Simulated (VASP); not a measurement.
A run of VASP 6.6.1 is set up as follows.

File INCAR:

```
SYSTEM = SiSn4
ALGO = Fast ; EDIFF = 1E-6
ENCUT = 520 ; GGA = PE
ISIF = 2 ; ISMEAR = 0
LASPH = .True. ; LCHARG = .False.
LREAL = .False. ; LWAVE = .False.
NBANDS = 38 ; NELM = 100
PREC = Accurate ; SIGMA = 0.1
```

KPOINTS

```
k-points
0
Gamma
  4 4 6
  0 0 0
```

File POSCAR:

```
SiSn4
1.0
    3.8419558532     -4.5698905169      0.0000000000
    3.8419558532      4.5698905169      0.0000000000
    0.0000000000      0.0000000000      3.8534778192
Si Sn
1 4
Direct
    0.5000000000      0.5000000000      0.5000000000
    0.7992612918      0.2007387082      0.5000000000
    0.2388110640      0.2388110640      0.0000000000
    0.7611889360      0.7611889360      0.0000000000
    0.2007387082      0.7992612918      0.5000000000
```

Potentials or basis: VASP PAW PBE potentials, release 64 (Si, Sn_d).

Launch:

```console
$ cat potpaw_PBE.64/Si/POTCAR potpaw_PBE.64/Sn_d/POTCAR > POTCAR
$ mpirun -np 1 vasp_std > vasp.out
```

Task: Predict the band gap on the k mesh.

Result: Zero (bands 30 and 31 overlap by 3.15 eV).

Task: What does it give for the largest force?

Result: 0.010 eV/Å.

Task: Estimate the pressure.

Result: -0.1 GPa.

Forces in eV/Å, atoms in the order of the input:
```
Si   0.000  0.000  0.000
Sn   0.000 -0.010  0.000
Sn   0.005  0.000  0.000
Sn  -0.005  0.000  0.000
Sn   0.000  0.010  0.000
```

Caveat: spin-orbit coupling is left out, which moves the levels of the heavy elements.

The PBE single point behind this (5 atoms in its input) took 1.8 min on one MPI rank of AMD EPYC 9755. The host was shared with other jobs, which can slow a run.
